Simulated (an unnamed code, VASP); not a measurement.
## MgCd3Te4 in VASP and in the unnamed code

```xyz
8
Lattice="6.5806 0.0000 0.0000 0.0000 6.5806 0.0000 0.0000 0.0000 6.5806" Properties=species:S:1:pos:R:3 pbc="T T T"
Mg    3.2903    3.2903    3.2903
Cd    0.0000    0.0000    3.2903
Cd    0.0000    3.2903    0.0000
Cd    3.2903    0.0000    0.0000
Te    4.9181    4.9181    4.9181
Te    4.9181    1.6626    1.6626
Te    1.6626    4.9181    1.6626
Te    1.6626    1.6626    4.9181
```

Alike in both runs: task relaxation of cell and atoms; functional PBE; k mesh 4 × 4 × 4; occupations gaussian, width 0.02 eV; no spin polarisation.

|  | VASP | unnamed code |
| --- | --- | --- |
| version | VASP 6.6.1 | unnamed code |
| potentials or method | VASP PAW PBE potentials, release 64 (Mg, Cd, Te) | scalar-relativistic, plane waves, PAW |
| plane-wave cutoff (eV) | 600 | 420 |
| valence electrons in the cell | 62 | 134 |

```csv
,VASP,unnamed code,unnamed code less VASP
"gap on the k mesh at the Fermi level, each at its own relaxed structure (eV)",1.00,1.00,+0.006
relaxed volume (Å³/atom),35.83,35.79,-0.036
relaxed length of the cell vector where the two differ most in proportion (Å),6.593,6.591,-0.0022
```

VASP's potentials hold 62 valence electrons a cell and the unnamed code's 134, so a difference there can come from the potentials and not from the codes.

Neither program's run includes spin-orbit coupling.

Cost of the runs:

|  | VASP | unnamed code |
| --- | --- | --- |
| wall time | not given | 68 s |
| run on | 1 core | 1 thread |
| processor | Intel Xeon Platinum 8559C (Emerald Rapids) | Intel Xeon Platinum 8375C (Ice Lake) |
| launch command | `mpirun -np 1 vasp_std > vasp.out` | `dft run input.yaml --threads 1 --pin off --max-ram 2560MiB --backend cpu --events-out ev --progress --plain --runs-dir out` |

Each run was timed once on a host shared with other jobs, which can slow it. The unnamed code's time covers its whole relaxation, of 4 steps. The unnamed code was a development build.
